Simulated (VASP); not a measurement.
# Ta8HO20 (a cell with a defect) in VASP: a series of runs

The runs below take Ta8HO20 (a cell with a defect) through single point, with PBEsol.

Program: VASP 6.6.1. These are calculated values, not measurements. Logs are shortened: lines on timing, memory, paths and dates and some standing lists are left out, and cuts for length are marked.

## 1. The cell of the first run

The cell holds a defect, 29 atoms: a = 12.505 Å, b = 6.727 Å, c = 13.272 Å, α = 68.64°, β = 30.07°, γ = 81.29°.

## 2. Single point, PBEsol

INCAR reads:

```
SYSTEM = Ta8HO20
  ALGO = Normal
  EDIFF = 1E-6
  ENCUT = 520
  GGA = PS
  GGA_COMPAT = .FALSE.
  ISIF = 2
  ISMEAR = -1
  LASPH = .TRUE.
  LCHARG = .FALSE.
  LREAL = .FALSE.
  LWAVE = .FALSE.
  NBANDS = 124
  NELECT = 208.0
  NELM = 120
  PREC = Accurate
  SIGMA = 0.01
```

KPOINTS reads:

```
k-points
0
G
  1 1 1
  0 0 0
```

POSCAR reads:

```
Ta8HO20
1.0
    0.0000000000     11.9846651800      3.5696847700
    5.7020527300      0.0000000000      3.5696847700
    5.7020527300     11.9846651800      0.0000000000
Ta O H
8 20 1
Direct
    0.1228540321      0.3772691202      0.7354650653
    0.6023905224      0.8963373331      0.2464186723
    0.4058421607      0.0945762558      0.7385100422
    0.8941272214      0.6042647500      0.2433161527
    0.2431084564      0.2546836778      0.3886681420
    0.7411209478      0.7587022425      0.8868062164
    0.2496534137      0.2488410234      0.0965442428
    0.7577823861      0.7423828512      0.5921288344
    0.3226121084      0.6696606630      0.5558734263
    0.8289441864      0.1779480833      0.0470152870
    0.1871888081      0.8113943245      0.9324764306
    0.6879665276      0.3122052606      0.4294497538
    0.4354754345      0.5682145916      0.1669627556
    0.9281213599      0.0656033605      0.6752344044
    0.0663618096      0.9360953346      0.3045110461
    0.5613840277      0.4348750902      0.8112408853
    0.4127730992      0.0836634531      0.3220641172
    0.9102826126      0.5930243587      0.8488635699
    0.0734363395      0.4230615628      0.1890464210
    0.5815735583      0.9209896499      0.6932167484
    0.1666924274      0.3367660334      0.5740622676
    0.6744807886      0.8209274460      0.0766342292
    0.3059462743      0.1982156100      0.9130517353
    0.8010855611      0.6934259557      0.4218799352
    0.2752569734      0.2219132571      0.7114074700
    0.7582893032      0.7431869742      0.2304762420
    0.2530796723      0.2400033626      0.2406893159
    0.7908860277      0.7138445987      0.7188990792
   -0.1195439912      0.6278020355      0.9367724121
```

Potentials or basis: VASP PAW PBE potentials, release 64 (Ta_pv, O, H).

Started as:

```bash
$ cat potpaw_PBE.64/Ta_pv/POTCAR potpaw_PBE.64/O/POTCAR potpaw_PBE.64/H/POTCAR > POTCAR
$ mpirun -np 1 vasp_gam > vasp.out
```

OUTCAR:

```text
SYSTEM = Ta8HO20
   EDIFF = 1E-6
   ENCUT = 520
   GGA = PS
   ISIF = 2
   ISMEAR = -1
   LASPH = .TRUE.
   LREAL = .FALSE.
   NELECT = 208.0
   NELM = 120
   PREC = Accurate

 ion  position               nearest neighbor table
   1  0.123  0.377  0.735-  21 1.82  25 1.85  10 1.89   9 1.89  18 2.22   2 3.57   2 3.58
   2  0.602  0.896  0.246-  22 1.82  10 1.90   9 1.90  26 1.93  17 2.03   1 3.57   1 3.58
   3  0.406  0.095  0.739-  23 1.82  11 1.89  12 1.89  25 1.97  20 2.00   4 3.56   4 3.58
   4  0.894  0.604  0.243-  24 1.84  11 1.89  12 1.89  26 1.92  19 2.01   3 3.56   3 3.58
   5  0.243  0.255  0.389-  17 1.83  27 1.90  13 1.91  14 1.91  21 2.01   6 3.56   6 3.58
   6  0.741  0.759  0.887-  28 1.86  14 1.87  13 1.87  18 1.95  22 2.06   5 3.56   5 3.58
   7  0.250  0.249  0.097-  19 1.82  16 1.89  15 1.89  27 1.93  23 2.03   8 3.56   8 3.58
   8  0.758  0.742  0.592-  20 1.83  16 1.89  15 1.89  24 1.97  28 2.00   7 3.56   7 3.58
   9  0.323  0.670  0.556-   1 1.89   2 1.90
  10  0.829  0.178  0.047-   1 1.89   2 1.90
  11  0.187  0.811  0.932-   3 1.89   4 1.89
  12  0.688  0.312  0.429-   3 1.89   4 1.89
  13  0.435  0.568  0.167-   6 1.87   5 1.91
  14  0.928  0.066  0.675-   6 1.87   5 1.91
  15  0.066  0.936  0.305-   8 1.89   7 1.89
  16  0.561  0.435  0.811-   8 1.89   7 1.89
  17  0.413  0.084  0.322-   5 1.83   2 2.03
  18  0.910  0.593  0.849-  29 0.99   6 1.95   1 2.22
  19  0.073  0.423  0.189-   7 1.82   4 2.01
  20  0.582  0.921  0.693-   8 1.83   3 2.00
  21  0.167  0.337  0.574-   1 1.82   5 2.01
  22  0.674  0.821  0.077-   2 1.82   6 2.06
  23  0.306  0.198  0.913-   3 1.82   7 2.03
  24  0.801  0.693  0.422-   4 1.84   8 1.97
  25  0.275  0.222  0.711-   1 1.85   3 1.97
  26  0.758  0.743  0.230-   4 1.92   2 1.93
  27  0.253  0.240  0.241-   5 1.90   7 1.93
  28  0.791  0.714  0.719-   6 1.86   8 2.00
  29  0.880  0.628  0.937-  18 0.99

  LATTYP: Found a face centered orthorhombic cell.
 ALAT       =     7.1393695400
 B/A-ratio  =     1.5973546958
 C/A-ratio  =     3.3573455227

  Lattice vectors:

 A1 = (   5.7020527300,  11.9846651800,   0.0000000000)
 A2 = (   0.0000000000,  11.9846651800,   3.5696847700)
 A3 = (   5.7020527300,   0.0000000000,   3.5696847700)

Analysis of symmetry for initial positions (statically):
=====================================================================
 Subroutine PRICEL returns:
 Original cell was already a primitive cell.

 Routine SETGRP: Setting up the symmetry group for a
 face centered orthorhombic supercell.

 Subroutine GETGRP returns: Found  1 space group operations
 (whereof  1 operations were pure point group operations)
 out of a pool of  8 trial point group operations.

[... 150 lines left out ...]
   ISIF   =      2    stress and relaxation
   ISYM   =      2    0-nonsym 1-usesym 2-fastsym
   POTIM  = 0.5000    time-step for ionic-motion
   TEBEG  =    0.0;   TEEND  =   0.0 temperature during run
   PSTRESS=    0.0 pullay stress
   NELECT =     208.0000    total number of electrons
   NUPDOWN=      -1.0000    fix difference up-down
   EMIN   =  10.00;   EMAX   =-10.00  energy-range for DOS
   EFERMI =   0.00;   METHOD = LEGACY
   ISMEAR =    -1;   SIGMA  =   0.01  broadening in eV -4-tet -1-fermi 0-gaus
   EFERMI_NEDOS =   21; number of points for ismear=-14 and -15
   IALGO  =     38    algorithm
   IMIX   =      4    mixing-type and parameters
     AMIX     =   0.40;   BMIX     =  1.00
     AMIX_MAG =   1.60;   BMIX_MAG =  1.00
  volume/ion in A,a.u.               =      16.82       113.53
  Fermi-wavevector in a.u.,A,eV,Ry     =   1.232131  2.328390 20.655647  1.518147
  Thomas-Fermi vector in A             =   2.366913
   LORBIT       =      0    0 simple, 1 ext, 2 COOP (PROOUT), +10 PAW based schemes
   GGA     = PS    functional components
   LHFCALC =     F    Hartree Fock is set to
   AEXX    =    0.0000 exact exchange contribution
   IVDW    =     0    specifies the selected vdW correction
   LEPSILON=     F    determine dielectric tensor
   LRPA    =     F    only Hartree local field effects (RPA)
 non-spin polarized calculation
  energy-cutoff  :      520.00
  volume of cell :      487.88
 maximum number of plane-waves:      6579
 NGX is ok and might be reduce to    96

 number of electron     207.9999999 magnetization

 Free energy of the ion-electron system (eV)
  ---------------------------------------------------
  ext. energy  EPLUGINS =         0.00000000
  ---------------------------------------------------
  free energy    TOTEN  =      -286.72218400 eV

  energy without entropy =     -286.72218400  energy(sigma->0) =     -286.72218400

 E-fermi :  -0.4243     XC(G=0):  -8.6469

 val. band max:       -0.7471469820   @ k =   0.0000   0.0000   0.0000
 cond. band min:       2.3291678090   @ k =   0.0000   0.0000   0.0000
 fundamental gap:      3.0763147910
 Fermi energy:        -0.4242888374

 k-point     1 :       0.0000    0.0000    0.0000
  band No.  band energies     occupation
      1     -35.1822      2.00000
      2     -35.0692      2.00000
      3     -35.0167      2.00000
      4     -34.8274      2.00000
      5     -34.7928      2.00000
      6     -34.7594      2.00000
[... 108 lines left out ...]
    115       4.1318      0.00000
    116       4.1733      0.00000
 [bands above 116 left out]

------------------------ aborting loop because EDIFF is reached ----------------------------------------

  FORCE on cell =-STRESS in cart. coord.  units (eV):
  Direction    XX          YY          ZZ          XY          YZ          ZX
  --------------------------------------------------------------------------------------
  -------------------------------------------------------------------------------------
  Total       -1.1621051     -7.0890426     13.4245160      0.4339262     -0.0209218      0.0027305
  in kB       -3.8162692    -23.2799032     44.0851398      1.4249822     -0.0687058      0.0089667
  external PRESSURE =       5.6629891 kB  Pullay stress =       0.0000000 kB

 VOLUME and BASIS-vectors are now :
 -----------------------------------------------------------------------------
  energy-cutoff  :      520.00
  volume of cell :      487.88
      direct lattice vectors                 reciprocal lattice vectors
     0.000000000 11.984665180  3.569684770    -0.087687719  0.041719981  0.140068390
     5.702052730  0.000000000  3.569684770     0.087687719 -0.041719981  0.140068390
     5.702052730 11.984665180  0.000000000     0.087687719  0.041719981 -0.140068390

 POSITION                                       TOTAL-FORCE (eV/Angst)
 -----------------------------------------------------------------------------------
      6.34487     10.28667      1.78528         0.132417     -0.036861      0.008161
      6.51606     10.17269      5.34999         0.130816      0.050706     -0.000313
      4.75030     13.71468      1.78634        -0.106496     -0.020524      0.001168
      4.83295     13.63188      5.34879        -0.066212     -0.004930     -0.002113
      3.66843      7.57163      1.77696         0.163039     -0.053521      0.019003
      9.38278     19.51016      5.35390         0.049996      0.068348     -0.019912
[... 21 lines left out ...]
      8.16958     18.09427      5.37141        -0.076660     -0.075067      0.000206
      8.92129     21.77887      5.38401         0.074734      0.081204      0.002415
 -----------------------------------------------------------------------------------
    total drift:                               -0.001877     -0.000220     -0.001116

  FREE ENERGIE OF THE ION-ELECTRON SYSTEM (eV)
  ---------------------------------------------------
  free  energy   TOTEN  =      -286.7221840012 eV

  energy  without entropy=     -286.7221840012  energy(sigma->0) =     -286.72218400
```

Wall time 3.4 min (1 thread of Intel Xeon (Emerald Rapids), shared host); peak memory 0.87 GiB.

Results:

```yaml
Free_energy: -286.7222 eV
Largest_force: 0.188 eV/Å
```

Forces on the atoms (eV/Å):
```
Ta   0.132 -0.037  0.008
Ta   0.131  0.051  0.000
Ta  -0.106 -0.021  0.001
Ta  -0.066 -0.005 -0.002
Ta   0.163 -0.054  0.019
Ta   0.050  0.068 -0.020
Ta  -0.108  0.051  0.008
Ta  -0.084  0.107 -0.004
O    0.088  0.034 -0.001
O    0.068  0.048 -0.021
O   -0.067 -0.037 -0.016
O   -0.070 -0.038  0.018
O    0.053 -0.043 -0.053
O    0.069 -0.033  0.065
O   -0.063  0.025 -0.006
O   -0.059  0.023  0.003
O   -0.123  0.113 -0.011
O   -0.083 -0.019  0.009
O    0.126 -0.060 -0.002
O    0.133 -0.073  0.002
O   -0.114 -0.121 -0.008
O   -0.149 -0.114  0.004
O    0.145  0.067  0.000
O    0.082  0.033  0.000
O   -0.096  0.095 -0.007
O    0.003 -0.039  0.011
O   -0.050 -0.029  0.001
O   -0.077 -0.075  0.000
H    0.075  0.081  0.002
```

Levels at points of the mesh, in eV from the Fermi level:
| k point | band 100 | band 101 | band 102 | band 103 | band 104 | band 105 | band 106 | band 107 | band 108 | band 109 |
| --- | --- | --- | --- | --- | --- | --- | --- | --- | --- | --- |
| (0.00, 0.00, 0.00) | -1.16 | -1.03 | -0.92 | -0.34 | -0.32 | 2.75 | 2.91 | 3.25 | 3.46 | 3.88 |

Caveat: the k points lie up to 1.07 Å⁻¹ apart, too coarse for converged energies, forces and pressures; the cell carries a net charge on a neutralising background, which shifts energy and pressure; the cell is charged against a uniform background, so pressure and absolute levels hang on convention; the PAW data sets were made with another functional, which shifts forces and pressure a little; spin-orbit coupling is left out, which moves the levels of the heavy elements.

## 3. Single point, PBEsol

INCAR reads:

```
SYSTEM = Ta8HO20
PREC = Accurate ; ENCUT = 520
EDIFF = 1E-6 ; ISMEAR = -1
SIGMA = 0.01 ; LREAL = .False.
LASPH = .True. ; NELM = 120
ALGO = Normal ; ISIF = 2
LWAVE = .False. ; LCHARG = .False.
GGA = PS ; NELECT = 210.0
NBANDS = 124 ; GGA_COMPAT = .False.
```

KPOINTS reads:

```
Automatic mesh
0
Gamma
  1 1 1
  0 0 0
```

POSCAR reads:

```
Ta8HO20
1.0
    0.0000000000     11.9846651800      3.5696847700
    5.7020527300      0.0000000000      3.5696847700
    5.7020527300     11.9846651800      0.0000000000
Ta O H
8 20 1
Direct
    0.1089648729      0.3958805451      0.7392710058
    0.5999132046      0.8869071568      0.2483273467
    0.3821250459      0.0999766272      0.7573334033
    0.8957715835      0.6137017586      0.2436873663
    0.2735658285      0.2630347744      0.3676838755
    0.7334922526      0.7229469948      0.9077838034
    0.2428970160      0.2474496428      0.1084271083
    0.7483143010      0.7528179684      0.6030579531
    0.3442483069      0.6515312168      0.5559876060
    0.8117364370      0.1841635455      0.0478642982
    0.1985257651      0.7972078162      0.9264218073
    0.6601951949      0.3356179452      0.4534573603
    0.3971107480      0.5990746939      0.1991881801
    0.9549515481      0.0408433832      0.6638398582
    0.0605565636      0.9352464915      0.3247650061
    0.5491634819      0.4465605747      0.8075490133
    0.3895496656      0.0260226035      0.3445213216
    0.9699800622      0.6064011487      0.7640684647
    0.0526112690      0.4060264275      0.2129389114
    0.5897040088      0.9431030463      0.6758572540
    0.2115860650      0.3135869183      0.5536418210
    0.6822953172      0.7841058743      0.0830614835
    0.2809870490      0.1681369222      0.9474141436
    0.8277198606      0.7146992478      0.4007825447
    0.2168359270      0.2137850099      0.7805395375
    0.7818962972      0.7791552687      0.2155566830
    0.2834609677      0.2619617028      0.2145396782
    0.7339663360      0.7122283094      0.7640677543
   -0.3991478988      0.3950912380      1.0890853209
```

Potentials or basis: VASP PAW PBE potentials, release 64 (Ta_pv, O, H).

Started as:

```bash
$ cat potpaw_PBE.64/Ta_pv/POTCAR potpaw_PBE.64/O/POTCAR potpaw_PBE.64/H/POTCAR > POTCAR
$ mpirun -np 1 vasp_gam > vasp.out
```

Run time: 3.4 min. Hardware: 1 thread of Intel Xeon 8481C, shared host; peak memory 0.91 GiB.

The run converged. Its results:

```yaml
Free_energy: -283.4020 eV
Largest_force: 0.155 eV/Å
```

Forces on the atoms (eV/Å):
```
Ta   0.078  0.081  0.004
Ta   0.082  0.080 -0.005
Ta  -0.128 -0.007  0.021
Ta  -0.125 -0.006 -0.022
Ta   0.055  0.010  0.001
Ta   0.053  0.014 -0.010
Ta  -0.127  0.021 -0.007
Ta  -0.127  0.018  0.009
O    0.042  0.080  0.001
O    0.072  0.011  0.000
O   -0.098 -0.019  0.002
O   -0.033 -0.030 -0.001
O    0.107 -0.055  0.002
O    0.021 -0.035  0.005
O   -0.061  0.045 -0.001
O   -0.064  0.004 -0.001
O   -0.038 -0.008 -0.039
O   -0.039 -0.005  0.042
O    0.134 -0.076 -0.014
O    0.133 -0.074  0.014
O   -0.131 -0.077  0.016
O   -0.131 -0.078 -0.017
O    0.131  0.079 -0.012
O    0.129  0.077  0.012
O    0.026 -0.059 -0.027
O    0.026 -0.056  0.027
O    0.007  0.035  0.012
O    0.007  0.035 -0.014
H   -0.001 -0.004  0.001
```

Levels at points of the mesh, in eV from the Fermi level:
```
           k point  band 102  band 103  band 104  band 105  band 106  band 107  band 108  band 109
(0.00, 0.00, 0.00)     -1.10     -0.94     -0.75     -0.34      2.19      2.36      2.59      3.32
```

Caveat: the k points lie up to 1.07 Å⁻¹ apart, too coarse for converged energies, forces and pressures; the cell carries a net charge on a neutralising background, which shifts energy and pressure; the cell is charged against a uniform background, so pressure and absolute levels hang on convention; the PAW data sets were made with another functional, which shifts forces and pressure a little; spin-orbit coupling is left out, which moves the levels of the heavy elements.
